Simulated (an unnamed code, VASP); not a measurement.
**Two plane-wave programs on RbCd**

```
Rb Cd
1.0
     0.01500    4.65166    0.01816
    -0.01700    0.01683    4.59318
     8.78588    0.02769   -0.03386
Rb Cd
2 2
Cartesian
  2.2059 2.3431 2.3098
  6.5907 2.3409 2.2794
  -0.0140 0.0125 -0.0021
  4.3942 0.0135 -0.0266
```

Change from the starting cell: cell x2, atoms moved at random (sigma 0.15 Å) and cell strained at random (1.5 %), then relaxed without symmetry.

Alike in both runs: functional PBE; k mesh 6 × 6 × 4; occupations gaussian, width 0.2 eV; no spin polarisation.

The unnamed code relaxed the structure, and its values are those at the end. VASP's run is a single point on that final structure, the one shown.

|  | VASP | unnamed code |
| --- | --- | --- |
| version | VASP 6.6.1 | unnamed code |
| potentials or method | VASP PAW PBE potentials, release 64 (Rb_sv, Cd) | scalar-relativistic, plane waves, PAW |
| plane-wave cutoff (eV) | 520 | 420 |
| valence electrons in the cell | 42 | 58 |

```csv
,VASP,unnamed code,unnamed code less VASP
gap on the k mesh at the Fermi level (eV),none,none,-
pressure (GPa),0.1,0.1,-0.01
rms of the force components (eV/Å),0.010,0.010,+0.0001
```

A gap of «none» marks a metal or a gap that the smearing closes. The functional is the same, so the differences come from potentials, cutoffs and numerics. VASP's potentials hold 42 valence electrons a cell and the unnamed code's 58, so a difference there can come from the potentials and not from the codes.

Run times:

|  | unnamed code | VASP |
| --- | --- | --- |
| wall time | 151 s | not given |
| run on | 1 thread | 1 core |
| processor | Arm Neoverse V2 | Intel Xeon Platinum 8375C (Ice Lake) |
| launch command | `dft run input.yaml --threads 1 --pin off --max-ram 2048MiB --backend cpu --events-out ev --progress --plain --runs-dir out` | `mpirun -np 1 vasp_std > vasp.out` |

Each run was timed once on a host shared with other jobs, which can slow it. The unnamed code's time covers its whole relaxation, of 4 steps. The unnamed code was a development build.
